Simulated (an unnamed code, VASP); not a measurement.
**Mg2CdN2 in VASP and in the unnamed code**

The input INCAR:

```
SYSTEM = Mg2CdN2
PREC     = Accurate       ! precision mode
ENCUT    = 520            ! plane-wave cutoff, eV
EDIFF    = 1E-6           ! SCF threshold, eV
ISMEAR   = 0              ! smearing method
SIGMA    = 0.03           ! smearing width, eV
LREAL    = .False.        ! projectors in reciprocal space
LASPH    = .True.         ! aspherical terms in the spheres
NELM     = 100            ! most SCF steps
ALGO     = Normal         ! electronic algorithm
ISIF     = 2              ! what is computed and relaxed
LWAVE    = .False.        ! write WAVECAR
LCHARG   = .False.        ! write CHGCAR
NBANDS   = 21             ! bands
```

KPOINTS

```
regular mesh
0
Gamma
  12 12 6
  0 0 0
```

Contents of POSCAR:

```
Mg2CdN2
1.0
    3.2686519838      0.0000000000      0.0000000000
   -1.6343259919      2.8307356541      0.0000000000
    0.0000000000      0.0000000000      5.9838310064
Mg Cd N
2 1 2
Direct
    0.6666666667      0.3333333333      0.1534420000
    0.3333333333      0.6666666667      0.8465580000
    0.0000000000      0.0000000000      0.5000000000
    0.6666666667      0.3333333333      0.7722310000
    0.3333333333      0.6666666667      0.2277690000
```

Input for the unnamed code:

```yaml
crystal:
  lattice:
    - [3.2686519838, 0.0, 0.0]
    - [-1.6343259919, 2.8307356541, 0.0]
    - [0.0, 0.0, 5.9838310064]
  atoms:
    - { symbol: Mg, position: [0.6666666667, 0.3333333333, 0.153442] }
    - { symbol: Mg, position: [0.3333333333, 0.6666666667, 0.846558] }
    - { symbol: Cd, position: [0.0, 0.0, 0.5] }
    - { symbol: "N", position: [0.6666666667, 0.3333333333, 0.772231] }
    - { symbol: "N", position: [0.3333333333, 0.6666666667, 0.227769] }
basis:
  ecutwfc: 420
kpoints:
  mp_grid: { grid: [12, 12, 6] }
hamiltonian:
  xc: lda
scf:
  occupations: { method: gaussian, width: 0.03 }
output:
  forces: true
  stress: true
  eigenvalues: true
```

Change from the starting cell: strain -0.080 along x and y, +0.000 along z, atoms carried along.

Alike in both runs: task single point; functional LDA; k mesh 12 × 12 × 6; occupations gaussian, width 0.03 eV; no spin polarisation.

|  | VASP | unnamed code |
| --- | --- | --- |
| version | VASP 6.6.1 | unnamed code |
| potentials or method | VASP PAW LDA potentials, release 64 (Mg, Cd, N) | scalar-relativistic, plane waves, PAW |
| plane-wave cutoff (eV) | 520 | 420 |
| valence electrons in the cell | 26 | 50 |

```csv
,VASP,unnamed code,unnamed code less VASP
gap on the k mesh at the Fermi level (eV),0.99,0.98,-0.011
least direct gap on the mesh (eV),1.16,1.15,-0.013
pressure (GPa),17.7,17.6,-0.03
"traceless stress, the component that is largest in VASP (GPa)",-14.12,-13.54,+0.577
rms of the force components (eV/Å),0.239,0.251,+0.0127
```

LDA's correlation is that of Perdew and Zunger in VASP and of Perdew and Wang (1992) in the unnamed code. Atom by atom the forces differ by 0.028 eV/Å (rms over components). VASP's potentials hold 26 valence electrons a cell and the unnamed code's 50, so a difference there can come from the potentials and not from the codes.
